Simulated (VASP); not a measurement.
# Ti in VASP: notebook

The runs below take Ti through single point, with PBE.

All numbers are computed with VASP 6.6.1; they aren't measurements. Logs are shortened: lines on timing, memory, paths and dates and some standing lists are left out, and cuts for length are marked.

## (1) The cell of the first run

The cell holds a slab with vacuum, 1 atom: a = 2.661 Å, b = 2.661 Å, c = 23.800 Å, α = 90.00°, β = 90.00°, γ = 120.00°.

## (2) Single point, PBE

INCAR

```
PREC     = Accurate       # precision mode
ENCUT    = 400            # plane-wave cutoff, eV
EDIFF    = 1E-6           # SCF threshold, eV
ISMEAR   = -1             # smearing method
SIGMA    = 0.03           # smearing width, eV
LREAL    = False          # projectors in reciprocal space
LASPH    = True           # aspherical terms in the spheres
NELM     = 120            # most SCF steps
ALGO     = Normal         # electronic algorithm
ISIF     = 2              # what is computed and relaxed
LWAVE    = False          # write WAVECAR
LCHARG   = False          # write CHGCAR
LDIPOL   = True         
IDIPOL   = 3            
DIPOL    = 0.5 0.5 0.462
GGA      = PE             # functional
NBANDS   = 12             # bands
GGA_COMPAT= False        
NELMDL   = -8
```

KPOINTS

```
regular mesh
0
Gamma
  15 15 1
```

POSCAR

```
Ti
1.0
    2.6613548777      0.0000000000      0.0000000000
   -1.3306774389      2.3048009326      0.0000000000
    0.0000000000      0.0000000000     23.8000000000
Ti
1
Direct
    0.0000000000      0.0000000000      0.4621848740
```

Potentials or basis: VASP PAW PBE potentials, release 64 (Ti_sv).

On the command line:

```bash
> cat potpaw_PBE.64/Ti_sv/POTCAR > POTCAR
> mpirun -np 1 vasp_std > vasp.out
```

OUTCAR:

```text
PREC = Accurate
   ENCUT = 400
   EDIFF = 1E-6
   ISMEAR = -1
   LREAL = False
   LASPH = True
   NELM = 120
   ISIF = 2
   GGA = PE
   NELMDL = -8

 ion  position               nearest neighbor table
   1  0.000  0.000  0.462-

  LATTYP: Found a hexagonal cell.
 ALAT       =     2.6613548777
 C/A-ratio  =     8.9428133765

  Lattice vectors:

 A1 = (   2.6613548777,   0.0000000000,   0.0000000000)
 A2 = (  -1.3306774389,   2.3048009326,   0.0000000000)
 A3 = (   0.0000000000,   0.0000000000,  23.8000000000)

Analysis of symmetry for initial positions (statically):
=====================================================================
 Subroutine PRICEL returns:
 Original cell was already a primitive cell.

 Routine SETGRP: Setting up the symmetry group for a
 hexagonal supercell.

 Subroutine GETGRP returns: Found 24 space group operations
 (whereof 12 operations were pure point group operations)
 out of a pool of 24 trial point group operations.

The static configuration has the point symmetry C_6v.
 The point group associated with its full space group is D_6h.

Analysis of symmetry for dynamics (positions and initial velocities):
=====================================================================
 Subroutine PRICEL returns:
 Original cell was already a primitive cell.

 Routine SETGRP: Setting up the symmetry group for a
 hexagonal supercell.

 Subroutine GETGRP returns: Found 24 space group operations
 (whereof 12 operations were pure point group operations)
 out of a pool of 24 trial point group operations.

The dynamic configuration has the point symmetry C_6v.
 The point group associated with its full space group is D_6h.

 Subroutine INISYM returns: Found 24 space group operations
 (whereof 12 operations are pure point group operations),
 and found     1 'primitive' translations

----------------------------------------------------------------------------------------

                                     Primitive cell

  volume of cell :     145.9867

  direct lattice vectors                    reciprocal lattice vectors
     2.661354878  0.000000000  0.000000000     0.375748461  0.216938475  0.000000000
    -1.330677439  2.304800933  0.000000000     0.000000000  0.433876950  0.000000000
     0.000000000  0.000000000 23.800000000     0.000000000  0.000000000  0.042016807

  length of vectors
     2.661354878  2.661354878 23.800000000     0.433876950  0.433876950  0.042016807

  position of ions in fractional coordinates (direct lattice)
     0.000000000  0.000000000  0.462184874

  ion indices of the primitive-cell ions
   primitive index   ion index
                 1           1

----------------------------------------------------------------------------------------

 KPOINTS: regular mesh

Automatic generation of k-mesh.
 Grid dimensions read from file:
 generate k-points for:   15   15    1

 Generating k-lattice:

  Cartesian coordinates                     Fractional coordinates (reciprocal lattice)
     0.025049897  0.014462565  0.000000000     0.066666667  0.000000000  0.000000000
     0.000000000  0.028925130  0.000000000     0.000000000  0.066666667  0.000000000
     0.000000000  0.000000000  0.042016807     0.000000000  0.000000000  1.000000000

  Length of vectors
     0.028925130  0.028925130  0.042016807

  Shift w.r.t. Gamma in fractional coordinates (k-lattice)
     0.000000000  0.000000000  0.000000000

 Subroutine IBZKPT returns following result:
 ===========================================

 Found     27 irreducible k-points:

 Following reciprocal coordinates:
            Coordinates               Weight
  0.000000  0.000000  0.000000      1.000000
  0.066667 -0.000000  0.000000      6.000000
  0.133333 -0.000000  0.000000      6.000000
  0.200000 -0.000000  0.000000      6.000000
  0.266667 -0.000000  0.000000      6.000000
  0.333333  0.000000  0.000000      6.000000
[... 16 lines left out ...]
  0.333333  0.200000  0.000000     12.000000
  0.400000  0.200000  0.000000      6.000000
 [... further k-points ...]
   k-points           NKPTS =     27   k-points in BZ     NKDIM =     27   number of bands    NBANDS=     12
   number of dos      NEDOS =    301   number of ions     NIONS =      1
   total plane-waves  NPLWV =  51840
   dimension x,y,z NGX =    18 NGY =   18 NGZ =  160
   dimension x,y,z NGXF=    36 NGYF=   36 NGZF=  320
   ions per type =               1
   NGX,Y,Z   is equivalent  to a cutoff of  11.24, 11.24, 11.18 a.u.
   NGXF,Y,Z  is equivalent  to a cutoff of  22.49, 22.49, 22.35 a.u.
 SYSTEM =  unknown system
   PREC   = accura    normal or accurate (medium, high low for compatibility)
   ISTART =      0    job   : 0-new  1-cont  2-samecut
   ICHARG =      2    charge: 1-file 2-atom 10-const
   ISPIN  =      1    spin polarized calculation?
   LNONCOLLINEAR =      F non collinear calculations
   LSORBIT =      F    spin-orbit coupling
   LASPH  =      T    aspherical Exc in radial PAW
   ENCUT  =  400.0 eV  29.40 Ry    5.42 a.u.   4.34  4.34 38.81*2*pi/ulx,y,z
   NELM   =    120;   NELMIN=  2; NELMDL= -8     # of ELM steps
   EDIFF  = 0.1E-05   stopping-criterion for ELM
   LREAL  =      F    real-space projection
   EDIFFG = 0.1E-04   stopping-criterion for IOM
   NSW    =      0    number of steps for IOM
   IBRION =     -1    ionic relax: 0-MD 1-quasi-New 2-CG
   NFREE  =      0    steps in history (QN), initial steepest desc. (CG)
   ISIF   =      2    stress and relaxation
   ISYM   =      2    0-nonsym 1-usesym 2-fastsym
   POTIM  = 0.5000    time-step for ionic-motion
   TEBEG  =    0.0;   TEEND  =   0.0 temperature during run
   PSTRESS=    0.0 pullay stress
   NELECT =      12.0000    total number of electrons
   NUPDOWN=      -1.0000    fix difference up-down
   EMIN   =  10.00;   EMAX   =-10.00  energy-range for DOS
   EFERMI =   0.00;   METHOD = LEGACY
   ISMEAR =    -1;   SIGMA  =   0.03  broadening in eV -4-tet -1-fermi 0-gaus
   EFERMI_NEDOS =   21; number of points for ismear=-14 and -15
   IALGO  =     38    algorithm
   IMIX   =      4    mixing-type and parameters
     AMIX     =   0.40;   BMIX     =  1.00
     AMIX_MAG =   1.60;   BMIX_MAG =  1.00
  volume/ion in A,a.u.               =     145.99       985.17
  Fermi-wavevector in a.u.,A,eV,Ry     =   0.711810  1.345126  6.893715  0.506674
  Thomas-Fermi vector in A             =   1.799020
   LORBIT       =      0    0 simple, 1 ext, 2 COOP (PROOUT), +10 PAW based schemes
   GGA     = PE    functional components
   LHFCALC =     F    Hartree Fock is set to
   AEXX    =    0.0000 exact exchange contribution
   IVDW    =     0    specifies the selected vdW correction
   LEPSILON=     F    determine dielectric tensor
   LRPA    =     F    only Hartree local field effects (RPA)
 non-spin polarized calculation
  energy-cutoff  :      400.00
  volume of cell :      145.99
 maximum number of plane-waves:      2725
 NGX is ok and might be reduce to    18
   NGX =  9   NGY =  9   NGZ = 77

 dipolmoment           0.000000      0.000000     -0.000090 electrons x Angstroem

 number of electron      12.0000010 magnetization

 dipolmoment           0.000000      0.000000      0.000001 electrons x Angstroem

 Free energy of the ion-electron system (eV)
  ---------------------------------------------------
  ext. energy  EPLUGINS =         0.00000000
  ---------------------------------------------------
  free energy    TOTEN  =        -5.95083882 eV

  energy without entropy =       -5.94319358  energy(sigma->0) =       -5.94701620

 E-fermi :  -2.8027     XC(G=0):  -2.1167

 val. band max:       -2.8478001101   @ k =   0.3333   0.2667   0.0000
 cond. band min:      -2.8002371764   @ k =   0.1333   0.0667   0.0000
 fundamental gap:      0.0475629337
 Fermi energy:        -2.8027265728

 k-point     1 :       0.0000    0.0000    0.0000
  band No.  band energies     occupation
      1     -59.3595      2.00000
      2     -35.6523      2.00000
      3     -34.9884      2.00000
      4     -34.9884      2.00000
      5      -7.0066      2.00000
      6      -3.1114      1.99993
      7      -2.6476      0.01130
      8      -1.5726      0.00000
      9      -1.5726      0.00000
     10       0.5789      0.00000
     11       0.5789      0.00000
     12       1.2189      0.00000

 k-point     2 :       0.0667   -0.0000    0.0000
  band No.  band energies     occupation
      1     -59.3502      2.00000
      2     -35.6445      2.00000
      3     -35.0391      2.00000
      4     -34.9995      2.00000
      5      -6.8371      2.00000
      6      -3.0236      1.99873
      7      -2.6584      0.01617
      8      -1.6943      0.00000
      9      -1.4532      0.00000
     10       0.5204      0.00000
     11       0.5465      0.00000
     12       1.3374      0.00000

 k-point     3 :       0.1333   -0.0000    0.0000
  band No.  band energies     occupation
      1     -59.3233      2.00000
      2     -35.6223      2.00000
      3     -35.1811      2.00000
      4     -35.0308      2.00000
      5      -6.3518      2.00000
      6      -2.7816      0.66183
      7      -2.7188      0.11509
      8      -1.9894      0.00000
      9      -1.1052      0.00000
     10       0.4562      0.00000
     11       0.5116      0.00000
     12       1.6922      0.00000
[... 286 lines left out ...]
 k-point    23 :       0.3333    0.2000    0.0000
  band No.  band energies     occupation
      1     -59.1272      2.00000
      2     -35.9515      2.00000
      3     -35.4670      2.00000
      4     -35.4617      2.00000
      5      -3.7324      2.00000
      6      -3.1812      1.99999
      7      -1.8069      0.00000
      8      -1.1945      0.00000
      9      -0.6067      0.00000
     10       3.3342      0.00000
     11       4.8954      0.00000
     12       6.6945      0.00000

 k-point    24 :       0.4000    0.2000    0.0000
  band No.  band energies     occupation
      1     -59.1193      2.00000
      2     -35.9731      2.00000
      3     -35.4927      2.00000
      4     -35.4552      2.00000
      5      -3.8006      2.00000
      6      -3.1646      1.99999
      7      -1.4977      0.00000
      8      -1.3079      0.00000
      9      -0.4896      0.00000
     10       3.9126      0.00000
     11       5.8474      0.00000
     12       6.0161      0.00000

 [... further k-points ...]

------------------------ aborting loop because EDIFF is reached ----------------------------------------

 vacuum level on the upper side and lower side of the slab       (xc-potential included)        -0.010        -0.010

  FORCE on cell =-STRESS in cart. coord.  units (eV):
  Direction    XX          YY          ZZ          XY          YZ          ZX
  --------------------------------------------------------------------------------------
  -------------------------------------------------------------------------------------
  Total       -0.1105357     -0.1105357     -0.0984686      0.0000000      0.0000000      0.0000000
  in kB       -1.2131094     -1.2131094     -1.0806751      0.0000000      0.0000000      0.0000000
  external PRESSURE =      -1.1689646 kB  Pullay stress =       0.0000000 kB

 VOLUME and BASIS-vectors are now :
 -----------------------------------------------------------------------------
  energy-cutoff  :      400.00
  volume of cell :      145.99
      direct lattice vectors                 reciprocal lattice vectors
     2.661354878  0.000000000  0.000000000     0.375748461  0.216938475  0.000000000
    -1.330677439  2.304800933  0.000000000     0.000000000  0.433876950  0.000000000
     0.000000000  0.000000000 23.800000000     0.000000000  0.000000000  0.042016807

 POSITION                                       TOTAL-FORCE (eV/Angst)
 -----------------------------------------------------------------------------------
      0.00000      0.00000     11.00000         0.000000      0.000000      0.000000
 -----------------------------------------------------------------------------------
    total drift:                               -0.000000     -0.000000      0.000012

  FREE ENERGIE OF THE ION-ELECTRON SYSTEM (eV)
  ---------------------------------------------------
  free  energy   TOTEN  =        -5.9508388198 eV

  energy  without entropy=       -5.9431935827  energy(sigma->0) =       -5.94701620

 vacuum level on the upper side and lower side of the slab         1.584         1.585
```

It took 65 s on 1 thread of Intel Xeon (Emerald Rapids), shared host; peak memory 0.22 GiB.

Results:

| Property | Result |
| --- | --- |
| Free energy | -5.9508 eV |
| Band gap on the k mesh | zero (bands 6 and 7 overlap by 0.56 eV) |

## (3) Single point, PBE

This run uses another cell than the first one.

INCAR

```
SYSTEM = Ti
PREC = Accurate
ENCUT = 400
EDIFF = 1E-6
ISMEAR = -1
SIGMA = 0.03
LREAL = .False.
LASPH = .True.
NELM = 120
ALGO = Normal
ISIF = 2
LWAVE = .False.
LCHARG = .True.
LDIPOL = .True.
IDIPOL = 3
DIPOL = 0.5 0.5 0.500
GGA = PE
LELF = .True.
LVHAR = .True.
LVACPOTAV = .True.
NBANDS = 12
GGA_COMPAT = .False.
NELMDL = -8
```

KPOINTS

```
regular mesh
0
Gamma
  15 15 1
  0 0 0
```

POSCAR

```
Ti
1.0
    2.6654937221      0.0000000000      0.0000000000
   -1.3327468611      2.3083852770      0.0000000000
    0.0000000000      0.0000000000     16.0000000000
Ti
1
Direct
    0.0000000000      0.0000000000      0.5000000000
```

Potentials or basis: VASP PAW PBE potentials, release 64 (Ti_sv).

On the command line:

```bash
> cat potpaw_PBE.64/Ti_sv/POTCAR > POTCAR
> mpirun -np 1 vasp_std > vasp.out
```

OUTCAR:

```text
SYSTEM = Ti
   PREC = Accurate
   ENCUT = 400
   EDIFF = 1E-6
   ISMEAR = -1
   LREAL = .False.
   LASPH = .True.
   NELM = 120
   ISIF = 2
   GGA = PE
   NELMDL = -8

 ion  position               nearest neighbor table
   1  0.000  0.000  0.500-

  LATTYP: Found a hexagonal cell.
 ALAT       =     2.6654937221
 C/A-ratio  =     6.0026402866

  Lattice vectors:

 A1 = (   2.6654937221,   0.0000000000,   0.0000000000)
 A2 = (  -1.3327468611,   2.3083852770,   0.0000000000)
 A3 = (   0.0000000000,   0.0000000000,  16.0000000000)

Analysis of symmetry for initial positions (statically):
=====================================================================
 Subroutine PRICEL returns:
 Original cell was already a primitive cell.

 Routine SETGRP: Setting up the symmetry group for a
 hexagonal supercell.

 Subroutine GETGRP returns: Found 24 space group operations
 (whereof 24 operations were pure point group operations)
 out of a pool of 24 trial point group operations.

The static configuration has the point symmetry D_6h.

[... 172 lines left out ...]
      2     -34.8866      2.00000
      3     -34.2299      2.00000
      4     -34.2299      2.00000
      5      -6.2340      2.00000
      6      -2.3321      1.99992
      7      -1.8718      0.01121
      8      -0.8051      0.00000
      9      -0.8051      0.00000
     10       1.3325      0.00000
     11       1.3326      0.00000
     12       1.9205      0.00000
[... 331 lines left out ...]
 k-point    24 :       0.4000    0.2000    0.0000
  band No.  band energies     occupation
      1     -58.3568      2.00000
      2     -35.2015      2.00000
      3     -34.7275      2.00000
      4     -34.6926      2.00000
      5      -3.0255      2.00000
      6      -2.3872      1.99999
      7      -0.7386      0.00000
      8      -0.5413      0.00000
      9       0.2719      0.00000
     10       4.6545      0.00000
     11       6.5969      0.00000
     12       6.7536      0.00000

 [... further k-points ...]

------------------------ aborting loop because EDIFF is reached ----------------------------------------

  FORCE on cell =-STRESS in cart. coord.  units (eV):
  Direction    XX          YY          ZZ          XY          YZ          ZX
  --------------------------------------------------------------------------------------
  -------------------------------------------------------------------------------------
  Total       -0.1603456     -0.1603456     -0.0978120      0.0000000      0.0000000      0.0000000
  in kB       -2.6095257     -2.6095257     -1.5918302      0.0000000      0.0000000      0.0000000
  external PRESSURE =      -2.2702939 kB  Pullay stress =       0.0000000 kB

 VOLUME and BASIS-vectors are now :
 -----------------------------------------------------------------------------
  energy-cutoff  :      400.00
  volume of cell :       98.45
      direct lattice vectors                 reciprocal lattice vectors
     2.665493722  0.000000000  0.000000000     0.375165018  0.216601624  0.000000000
    -1.332746861  2.308385277  0.000000000     0.000000000  0.433203248  0.000000000
     0.000000000  0.000000000 16.000000000     0.000000000  0.000000000  0.062500000

 POSITION                                       TOTAL-FORCE (eV/Angst)
 -----------------------------------------------------------------------------------
      0.00000      0.00000      8.00000         0.000000      0.000000      0.000000
 -----------------------------------------------------------------------------------
    total drift:                               -0.000000      0.000000      0.000000

  FREE ENERGIE OF THE ION-ELECTRON SYSTEM (eV)
  ---------------------------------------------------
  free  energy   TOTEN  =        -5.9506400302 eV

  energy  without entropy=       -5.9429935113  energy(sigma->0) =       -5.94681677

 vacuum level on the upper side and lower side of the slab         2.366         2.366
```

It took 35 s on 1 thread of Intel Xeon (Emerald Rapids), shared host; peak memory 0.18 GiB.

Results:

| Property | Result |
| --- | --- |
| Free energy | -5.9506 eV |
| Band gap on the k mesh | zero (bands 6 and 7 overlap by 0.55 eV) |

The gap in the log of VASP goes by the Fermi energy; the results here count the filled bands.